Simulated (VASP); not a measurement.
# Rh (Fm-3m) in VASP: notebook

The runs below take Rh through single point, with LDA.

Program: VASP 6.6.1. These are calculated values, not measurements. Logs are shortened: lines on timing, memory, paths and dates and some standing lists are left out, and cuts for length are marked.

**1. The cell of the first run**

Symmetry: Fm-3m, No. 225, cubic system. Conventional cell: a = 3.796 Å, b = 3.796 Å, c = 3.796 Å, α = 90.00°, β = 90.00°, γ = 90.00°. Rh (site symmetry m-3m) has 12 Rh at 2.68 Å within 3.5 Å.

**2. Single point, LDA**

INCAR

```
SYSTEM = Rh
ALGO     = Normal         ! electronic algorithm
EDIFF    = 1E-6           ! SCF threshold, eV
ENCUT    = 500            ! plane-wave cutoff, eV
GGA_COMPAT= .FALSE.      
ISIF     = 2              ! what is computed and relaxed
ISMEAR   = 0              ! smearing method
LASPH    = .TRUE.         ! aspherical terms in the spheres
LCHARG   = .FALSE.        ! write CHGCAR
LREAL    = .FALSE.        ! projectors in reciprocal space
LWAVE    = .FALSE.        ! write WAVECAR
NBANDS   = 14             ! bands
NELM     = 120            ! most SCF steps
PREC     = Accurate       ! precision mode
SIGMA    = 0.1            ! smearing width, eV
```

KPOINTS

```
k-points
0
G
  8 8 8
  0 0 0
```

POSCAR

```
Rh
1.0
    0.0000000000      1.8978500000      1.8978500000
    1.8978500000      0.0000000000      1.8978500000
    1.8978500000      1.8978500000      0.0000000000
Rh
1
Direct
    0.0000000000      0.0000000000      0.0000000000
```

Potentials or basis: VASP PAW LDA potentials, release 64 (Rh_pv).

Run with:

```bash
> cat potpaw_LDA.64/Rh_pv/POTCAR > POTCAR
> mpirun -np 1 vasp_std > vasp.out
```

OUTCAR:

```text
SYSTEM = Rh
   EDIFF = 1E-6
   ENCUT = 500
   ISIF = 2
   ISMEAR = 0
   LASPH = .TRUE.
   LREAL = .FALSE.
   NELM = 120
   PREC = Accurate

 ion  position               nearest neighbor table
   1  0.000  0.000  0.000-

  LATTYP: Found a face centered cubic cell.
 ALAT       =     3.7957000000

  Lattice vectors:

 A1 = (   0.0000000000,   1.8978500000,   1.8978500000)
 A2 = (   1.8978500000,   0.0000000000,   1.8978500000)
 A3 = (   1.8978500000,   1.8978500000,   0.0000000000)

Analysis of symmetry for initial positions (statically):
=====================================================================
 Subroutine PRICEL returns:
 Original cell was already a primitive cell.

 Routine SETGRP: Setting up the symmetry group for a
 face centered cubic supercell.

 Subroutine GETGRP returns: Found 48 space group operations
 (whereof 48 operations were pure point group operations)
 out of a pool of 48 trial point group operations.

The static configuration has the point symmetry O_h .

Analysis of symmetry for dynamics (positions and initial velocities):
=====================================================================
 Subroutine PRICEL returns:
 Original cell was already a primitive cell.

 Routine SETGRP: Setting up the symmetry group for a
 face centered cubic supercell.

 Subroutine GETGRP returns: Found 48 space group operations
 (whereof 48 operations were pure point group operations)
 out of a pool of 48 trial point group operations.

The dynamic configuration has the point symmetry O_h .

 Subroutine INISYM returns: Found 48 space group operations
 (whereof 48 operations are pure point group operations),
 and found     1 'primitive' translations

----------------------------------------------------------------------------------------

                                     Primitive cell

  volume of cell :      13.6715

  direct lattice vectors                    reciprocal lattice vectors
     0.000000000  1.897850000  1.897850000    -0.263456016  0.263456016  0.263456016
     1.897850000  0.000000000  1.897850000     0.263456016 -0.263456016  0.263456016
     1.897850000  1.897850000  0.000000000     0.263456016  0.263456016 -0.263456016

  length of vectors
     2.683965209  2.683965209  2.683965209     0.456319205  0.456319205  0.456319205

  position of ions in fractional coordinates (direct lattice)
     0.000000000  0.000000000  0.000000000

  ion indices of the primitive-cell ions
   primitive index   ion index
                 1           1

----------------------------------------------------------------------------------------

 KPOINTS: k-points

Automatic generation of k-mesh.
 Grid dimensions read from file:
 generate k-points for:    8    8    8

 Generating k-lattice:

  Cartesian coordinates                     Fractional coordinates (reciprocal lattice)
    -0.032932002  0.032932002  0.032932002     0.125000000  0.000000000  0.000000000
     0.032932002 -0.032932002  0.032932002     0.000000000  0.125000000  0.000000000
     0.032932002  0.032932002 -0.032932002     0.000000000  0.000000000  0.125000000

  Length of vectors
     0.057039901  0.057039901  0.057039901

  Shift w.r.t. Gamma in fractional coordinates (k-lattice)
     0.000000000  0.000000000  0.000000000

 Subroutine IBZKPT returns following result:
 ===========================================

 Found     29 irreducible k-points:

 Following reciprocal coordinates:
            Coordinates               Weight
  0.000000  0.000000  0.000000      1.000000
  0.125000  0.000000  0.000000      8.000000
  0.250000  0.000000  0.000000      8.000000
  0.375000  0.000000  0.000000      8.000000
  0.500000  0.000000  0.000000      4.000000
  0.125000  0.125000  0.000000      6.000000
[... 16 lines left out ...]
  0.500000  0.250000  0.125000     48.000000
 -0.375000  0.250000  0.125000     24.000000
 [... further k-points ...]
   k-points           NKPTS =     29   k-points in BZ     NKDIM =     29   number of bands    NBANDS=     14
   number of dos      NEDOS =    301   number of ions     NIONS =      1
   total plane-waves  NPLWV =   8000
   dimension x,y,z NGX =    20 NGY =   20 NGZ =   20
   dimension x,y,z NGXF=    40 NGYF=   40 NGZF=   40
   ions per type =               1
   NGX,Y,Z   is equivalent  to a cutoff of  12.39, 12.39, 12.39 a.u.
   NGXF,Y,Z  is equivalent  to a cutoff of  24.78, 24.78, 24.78 a.u.
 SYSTEM =  Rh
   PREC   = accura    normal or accurate (medium, high low for compatibility)
   ISTART =      0    job   : 0-new  1-cont  2-samecut
   ICHARG =      2    charge: 1-file 2-atom 10-const
   ISPIN  =      1    spin polarized calculation?
   LNONCOLLINEAR =      F non collinear calculations
   LSORBIT =      F    spin-orbit coupling
   LASPH  =      T    aspherical Exc in radial PAW
   ENCUT  =  500.0 eV  36.75 Ry    6.06 a.u.   4.89  4.89  4.89*2*pi/ulx,y,z
   NELM   =    120;   NELMIN=  2; NELMDL= -5     # of ELM steps
   EDIFF  = 0.1E-05   stopping-criterion for ELM
   LREAL  =      F    real-space projection
   EDIFFG = 0.1E-04   stopping-criterion for IOM
   NSW    =      0    number of steps for IOM
   IBRION =     -1    ionic relax: 0-MD 1-quasi-New 2-CG
   NFREE  =      0    steps in history (QN), initial steepest desc. (CG)
   ISIF   =      2    stress and relaxation
   ISYM   =      2    0-nonsym 1-usesym 2-fastsym
   POTIM  = 0.5000    time-step for ionic-motion
   TEBEG  =    0.0;   TEEND  =   0.0 temperature during run
   PSTRESS=    0.0 pullay stress
   NELECT =      15.0000    total number of electrons
   NUPDOWN=      -1.0000    fix difference up-down
   EMIN   =  10.00;   EMAX   =-10.00  energy-range for DOS
   EFERMI =   0.00;   METHOD = LEGACY
   ISMEAR =     0;   SIGMA  =   0.10  broadening in eV -4-tet -1-fermi 0-gaus
   EFERMI_NEDOS =   21; number of points for ismear=-14 and -15
   IALGO  =     38    algorithm
   IMIX   =      4    mixing-type and parameters
     AMIX     =   0.40;   BMIX     =  1.00
     AMIX_MAG =   1.60;   BMIX_MAG =  1.00
  volume/ion in A,a.u.               =      13.67        92.26
  Fermi-wavevector in a.u.,A,eV,Ry     =   1.688496  3.190795 38.790465  2.851019
  Thomas-Fermi vector in A             =   2.770792
   LORBIT       =      0    0 simple, 1 ext, 2 COOP (PROOUT), +10 PAW based schemes
   GGA     = CA    functional components
   LHFCALC =     F    Hartree Fock is set to
   AEXX    =    0.0000 exact exchange contribution
   IVDW    =     0    specifies the selected vdW correction
   LEPSILON=     F    determine dielectric tensor
   LRPA    =     F    only Hartree local field effects (RPA)
 non-spin polarized calculation
 Gauss-broadening in eV      SIGMA  =   0.10
  energy-cutoff  :      500.00
  volume of cell :       13.67
 maximum number of plane-waves:       360
   NGX =  9   NGY =  9   NGZ =  9

 number of electron      15.0000007 magnetization

 Free energy of the ion-electron system (eV)
  ---------------------------------------------------
  ext. energy  EPLUGINS =         0.00000000
  ---------------------------------------------------
  free energy    TOTEN  =        -8.64105039 eV

  energy without entropy =       -8.63096327  energy(sigma->0) =       -8.63600683

 E-fermi :  11.8484     XC(G=0): -14.3838

 val. band max:       11.8202341410   @ k =  -0.3750   0.2500   0.0000
 cond. band min:      11.9214242392   @ k =   0.3750   0.0000   0.0000
 fundamental gap:      0.1011900982
 Fermi energy:        11.8483554810

 k-point     1 :       0.0000    0.0000    0.0000
  band No.  band energies     occupation
      1     -34.3260      2.00000
      2     -34.3260      2.00000
      3     -34.3260      2.00000
      4       3.7413      2.00000
      5       8.6923      2.00000
      6       8.6923      2.00000
      7       8.6923      2.00000
      8      10.8522      2.00000
      9      10.8522      2.00000
     10      27.7480      0.00000
     11      32.2145      0.00000
     12      33.1983      0.00000
     13      33.1983      0.00000
     14      33.1983      0.00000

 k-point     2 :       0.1250    0.0000    0.0000
  band No.  band energies     occupation
      1     -34.4413      2.00000
      2     -34.3416      2.00000
      3     -34.3416      2.00000
      4       4.3487      2.00000
      5       8.4547      2.00000
      6       8.9110      2.00000
      7       8.9110      2.00000
      8      10.7493      2.00000
      9      10.7493      2.00000
     10      28.5823      0.00000
     11      30.6767      0.00000
     12      32.2160      0.00000
     13      34.1065      0.00000
     14      34.1065      0.00000

 k-point     3 :       0.2500    0.0000    0.0000
  band No.  band energies     occupation
      1     -34.7141      2.00000
      2     -34.3789      2.00000
      3     -34.3789      2.00000
      4       5.5446      2.00000
      5       8.5592      2.00000
      6       9.0681      2.00000
      7       9.0681      2.00000
      8      11.0065      2.00000
      9      11.0065      2.00000
     10      26.9229      0.00000
     11      29.3711      0.00000
     12      32.2149      0.00000
     13      36.2284      0.00000
     14      36.2284      0.00000

 k-point     4 :       0.3750    0.0000    0.0000
  band No.  band energies     occupation
      1     -34.9799      2.00000
      2     -34.4160      2.00000
      3     -34.4160      2.00000
      4       5.7258      2.00000
      5       8.7900      2.00000
      6       8.7900      2.00000
      7      10.6601      2.00000
      8      11.9214      0.30144
      9      11.9214      0.30144
     10      22.9175      0.00000
     11      27.9883      0.00000
     12      32.2152      0.00000
     13      34.3797      0.00000
     14      34.3797      0.00000

 k-point     5 :       0.5000    0.0000    0.0000
  band No.  band energies     occupation
      1     -35.0881      2.00000
      2     -34.4313      2.00000
      3     -34.4313      2.00000
      4       5.6029      2.00000
      5       8.6314      2.00000
      6       8.6314      2.00000
      7      12.4268      0.00000
      8      12.4268      0.00000
      9      12.5026      0.00000
     10      20.4690      0.00000
     11      27.2728      0.00000
[... 276 lines left out ...]
 k-point    22 :       0.3750    0.2500    0.1250
  band No.  band energies     occupation
      1     -34.7799      2.00000
      2     -34.5204      2.00000
      3     -34.4268      2.00000
      4       6.6721      2.00000
      5       7.3541      2.00000
      6       8.7144      2.00000
      7      10.3366      2.00000
      8      10.5625      2.00000
      9      12.6471      0.00000
     10      27.3922      0.00000
     11      28.7787      0.00000
     12      31.4809      0.00000
     13      32.2198      0.00000
     14      33.5634      0.00000

 k-point    23 :       0.5000    0.2500    0.1250
  band No.  band energies     occupation
      1     -34.9232      2.00000
      2     -34.6049      2.00000
      3     -34.4713      2.00000
      4       6.8148      2.00000
      5       7.8771      2.00000
      6       8.3948      2.00000
      7      10.0934      2.00000
      8      11.7063      1.95551
      9      14.9744      0.00000
     10      23.4491      0.00000
     11      27.7129      0.00000
     12      29.5515      0.00000
     13      32.2168      0.00000
     14      34.1876      0.00000

 k-point    24 :      -0.3750    0.2500    0.1250
  band No.  band energies     occupation
      1     -34.9847      2.00000
      2     -34.6314      2.00000
      3     -34.4954      2.00000
      4       6.7421      2.00000
      5       7.6318      2.00000
      6       9.1221      2.00000
      7       9.8036      2.00000
      8      12.2220      0.00000
      9      17.2565      0.00000
     10      20.2470      0.00000
     11      27.9253      0.00000
     12      28.6216      0.00000
     13      32.2168      0.00000
     14      32.9365      0.00000

 [... further k-points ...]

------------------------ aborting loop because EDIFF is reached ----------------------------------------

  FORCE on cell =-STRESS in cart. coord.  units (eV):
  Direction    XX          YY          ZZ          XY          YZ          ZX
  --------------------------------------------------------------------------------------
  -------------------------------------------------------------------------------------
  Total       -0.6813462     -0.6813462     -0.6813462      0.0000000      0.0000000      0.0000000
  in kB      -79.8477630    -79.8477630    -79.8477630      0.0000000      0.0000000      0.0000000
  external PRESSURE =     -79.8477630 kB  Pullay stress =       0.0000000 kB

 VOLUME and BASIS-vectors are now :
 -----------------------------------------------------------------------------
  energy-cutoff  :      500.00
  volume of cell :       13.67
      direct lattice vectors                 reciprocal lattice vectors
     0.000000000  1.897850000  1.897850000    -0.263456016  0.263456016  0.263456016
     1.897850000  0.000000000  1.897850000     0.263456016 -0.263456016  0.263456016
     1.897850000  1.897850000  0.000000000     0.263456016  0.263456016 -0.263456016

 POSITION                                       TOTAL-FORCE (eV/Angst)
 -----------------------------------------------------------------------------------
      0.00000      0.00000      0.00000        -0.000000      0.000000      0.000000
 -----------------------------------------------------------------------------------
    total drift:                                0.000000      0.000000      0.000000

  FREE ENERGIE OF THE ION-ELECTRON SYSTEM (eV)
  ---------------------------------------------------
  free  energy   TOTEN  =        -8.6410503861 eV

  energy  without entropy=       -8.6309632677  energy(sigma->0) =       -8.63600683
```

Run time: 4.1 s. Hardware: 1 thread of Intel Xeon 8481C, shared host; peak memory 0.12 GiB.

Results:

| Property | Result |
| --- | --- |
| Free energy | -8.6411 eV |
| Pressure | -8.0 GPa |
| Band gap on the k mesh | zero (an odd number of electrons rules out a gap without spin polarisation) |

Levels at points of the mesh, in eV from the Fermi level:
```tsv
k point	band 5	band 6	band 7	band 8	band 9	band 10
(0.00, 0.00, 0.00)	-3.16	-3.16	-3.16	-1.00	-1.00	15.90
(0.50, 0.00, 0.00)	-3.22	-3.22	0.58	0.58	0.65	8.62
(0.50, 0.50, 0.00)	-6.06	0.57	0.99	0.99	3.17	12.30
```

Caveat: the cell stands under tension.

**3. Single point, LDA**

This run uses another cell than the first one, of 13.26 Å³/atom.

INCAR

```
SYSTEM = Rh
  PREC = Accurate
  ENCUT = 500
  EDIFF = 1E-6
  ISMEAR = -1
  SIGMA = 0.15
  LREAL = .FALSE.
  LASPH = .TRUE.
  NELM = 120
  ALGO = Normal
  ISIF = 2
  LWAVE = .FALSE.
  LCHARG = .TRUE.
  LELF = .TRUE.
  LVHAR = .TRUE.
  NBANDS = 14
  GGA_COMPAT = .FALSE.
```

KPOINTS

```
regular mesh
0
G
  20 20 20
  0 0 0
```

POSCAR

```
Rh
1.0
    0.0000000000      1.8787345530      1.8787345530
    1.8787345530      0.0000000000      1.8787345530
    1.8787345530      1.8787345530      0.0000000000
Rh
1
Direct
    0.0000000000      0.0000000000      0.0000000000
```

Potentials or basis: VASP PAW LDA potentials, release 64 (Rh_pv).

Run with:

```bash
> cat potpaw_LDA.64/Rh_pv/POTCAR > POTCAR
> mpirun -np 1 vasp_std > vasp.out
```

Run time: 42 s. Hardware: 1 thread of Intel Xeon (Emerald Rapids), shared host; peak memory 0.15 GiB.

The run converged. Its results:

```yaml
Free_energy: -8.7300 eV
Pressure: 1.0 GPa
Band_gap_on_the_k_mesh: zero (an odd number of electrons rules out a gap without spin polarisation)
```

Levels at points of the mesh, in eV from the Fermi level:
```
           k point  band 4  band 5  band 6  band 7  band 8  band 9  band 10  band 11
(0.00, 0.00, 0.00)   -8.29   -3.27   -3.27   -3.27   -1.02   -1.02    15.93    20.27
(0.50, 0.00, 0.00)   -6.46   -3.35   -3.35    0.64    0.64    0.67     8.98    15.46
(0.50, 0.50, 0.00)   -6.68   -6.31    0.62    1.08    1.08    3.26    12.73    13.43
```

The gap in the log of VASP goes by the Fermi energy; the results here count the filled bands.